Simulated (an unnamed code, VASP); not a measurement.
## YAl2N3: VASP beside the unnamed code

The input INCAR:

```
PREC = Accurate ; ENCUT = 600
EDIFF = 1E-6 ; ISMEAR = 0
SIGMA = 0.1 ; LREAL = F
LASPH = T ; NELM = 80
ALGO = Normal ; ISIF = 3
LWAVE = F ; LCHARG = F
GGA = PE ; IBRION = 2
NSW = 100 ; EDIFFG = -0.01
```

The input KPOINTS:

```
regular mesh
0
Gamma
  12 12 14
```

File POSCAR:

```
YAl2N3
1.0
    5.1886771890      0.0000000000      0.0000000000
   -2.5943385945      4.4935262577      0.0000000000
    0.0000000000      0.0000000000      2.7991946125
Y Al N
1 2 3
Direct
    0.0000000000      0.0000000000      0.0000000000
    0.3333333333      0.6666666667      0.5000000000
    0.6666666667      0.3333333333      0.5000000000
    0.5000000000      0.0000000000      0.0000000000
    0.0000000000      0.5000000000      0.0000000000
    0.5000000000      0.5000000000      0.0000000000
```

Input for the unnamed code:

```yaml
crystal:
  lattice:
    - [5.188677189, 0.0, 0.0]
    - [-2.5943385945, 4.4935262577, 0.0]
    - [0.0, 0.0, 2.7991946125]
  atoms:
    - { symbol: "Y", position: [0.0, 0.0, 0.0] }
    - { symbol: Al, position: [0.3333333333, 0.6666666667, 0.5] }
    - { symbol: Al, position: [0.6666666667, 0.3333333333, 0.5] }
    - { symbol: "N", position: [0.5, 0.0, 0.0] }
    - { symbol: "N", position: [0.0, 0.5, 0.0] }
    - { symbol: "N", position: [0.5, 0.5, 0.0] }
basis:
  ecutwfc: 420
kpoints:
  mp_grid: { grid: [12, 12, 14] }
hamiltonian:
  xc: pbe
scf:
  occupations: { method: gaussian, width: 0.1 }
output:
  forces: true
  stress: true
  eigenvalues: true
  write_density: true
  write_potential: true
  elf: true
  volumetric_format: npy
relax:
  adjacent_minimum: "off"
  f_tol: 0.01
  max_steps: 80
  cell: { stress_tol: 0.05 }
```

Alike in both runs: task relaxation of cell and atoms; functional PBE; k mesh 12 × 12 × 14; occupations gaussian, width 0.1 eV; no spin polarisation.

|  | VASP | unnamed code |
| --- | --- | --- |
| version | VASP 6.6.1 | unnamed code |
| potentials or method | VASP PAW PBE potentials, release 64 (Y_sv, Al, N) | scalar-relativistic, plane waves, PAW |
| plane-wave cutoff (eV) | 600 | 420 |
| valence electrons in the cell | 32 | 32 |

```csv
,VASP,unnamed code,unnamed code less VASP
"gap on the k mesh at the Fermi level, each at its own relaxed structure (eV)",none,none,-
relaxed volume (Å³/atom),10.94,10.95,+0.010
relaxed length of the cell vector where the two differ most in proportion (Å),5.184,5.186,+0.0016
```

A gap of «none» marks a metal or a gap that the smearing closes.

Run times:

- unnamed code: 45 s of wall time on 1 thread of an AMD EPYC 7R43 (Zen 3), started by `dft run input.yaml --threads 1 --pin off --max-ram 2560MiB --backend cpu --events-out ev --progress --plain --runs-dir out`.

Each time is that of a single run on a shared host, so it is rough. The unnamed code's time covers its whole relaxation, of 5 steps. The unnamed code was a development build. These times show the scale of the cost.
